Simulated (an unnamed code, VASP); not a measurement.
# Two plane-wave programs on V

INCAR

```
PREC = Accurate
ENCUT = 520
EDIFF = 1E-6
ISMEAR = -1
SIGMA = 0.1
LREAL = False
LASPH = True
NELM = 80
ALGO = Normal
ISIF = 2
LWAVE = False
LCHARG = False
GGA = RE
NBANDS = 34
```

File KPOINTS:

```
regular mesh
0
Gamma
  15 15 4
```

File POSCAR:

```
V
1.0
    2.5395109255      0.0000000000      0.0000000000
   -1.2697554628      2.1992809747      0.0000000000
    0.0000000000      0.0000000000      8.8970979912
V
4
Direct
    1.0000000000      1.0000000000      0.0000000000
    1.0000000000      1.0000000000      0.5000000000
    0.3333333333      0.6666666667      0.2500000000
    0.6666666667      0.3333333333      0.7500000000
```

Input for the unnamed code:

```yaml
crystal:
  lattice:
    - [2.5395109255, 0.0, 0.0]
    - [-1.2697554628, 2.1992809747, 0.0]
    - [0.0, 0.0, 8.8970979912]
  atoms:
    - { symbol: V, position: [1.0, 1.0, 0.0] }
    - { symbol: V, position: [1.0, 1.0, 0.5] }
    - { symbol: V, position: [0.3333333333, 0.6666666667, 0.25] }
    - { symbol: V, position: [0.6666666667, 0.3333333333, 0.75] }
hamiltonian:
  xc: revpbe
  pseudopotentials:
    kind: paw
    paw:
      V: "pseudopotentials/V.paw"
basis:
  ecutwfc: 420
  fft_grid_basis: typed
kpoints:
  mp_grid: { grid: [15, 15, 4], shift: [0, 0, 0] }
magnetization:
  spin_polarized: false
scf:
  occupations: { method: fermi_dirac, width: 0.1 }
  lower_state_search: "off"
output:
  stress: true
```

Alike in both runs: task single point; functional revPBE; k mesh 15 × 15 × 4; occupations fermi-dirac, width 0.1 eV; no spin polarisation.

|  | VASP | unnamed code |
| --- | --- | --- |
| version | VASP 6.6.1 | unnamed code |
| potentials or method | VASP PAW PBE potentials, release 64 (V_sv) | plane waves (420 eV) with PAW, scalar-relativistic |
| plane-wave cutoff (eV) | 520 | 420 |
| valence electrons in the cell | 52 | 52 |

The unnamed code gave:

| Item | Value |
| --- | --- |
| pressure (GPa) | 27.2 |
| traceless stress, the component that is largest in VASP (GPa) | 0.75 |

Task: What did VASP give for the same quantities?

Result: Pressure (GPa): 27.5; traceless stress, the component that is largest in VASP (GPa): 0.75.

VASP's potentials were made for PBE, not for revPBE. The functional is the same, so the differences come from potentials, cutoffs and numerics.

How long it took:

|  | unnamed code | VASP |
| --- | --- | --- |
| wall time | 4.2 s | not given |
| run on | 2 threads | 1 core |
| processor | Arm Neoverse V1 | AMD EPYC 9R45 (Zen 5) |
| launch command | not recorded | `mpirun -np 1 vasp_std > vasp.out` |

Each time is that of a single run on a host shared with other jobs, which can slow it. A run may also have computed things that aren't shown. The unnamed code was a development build.
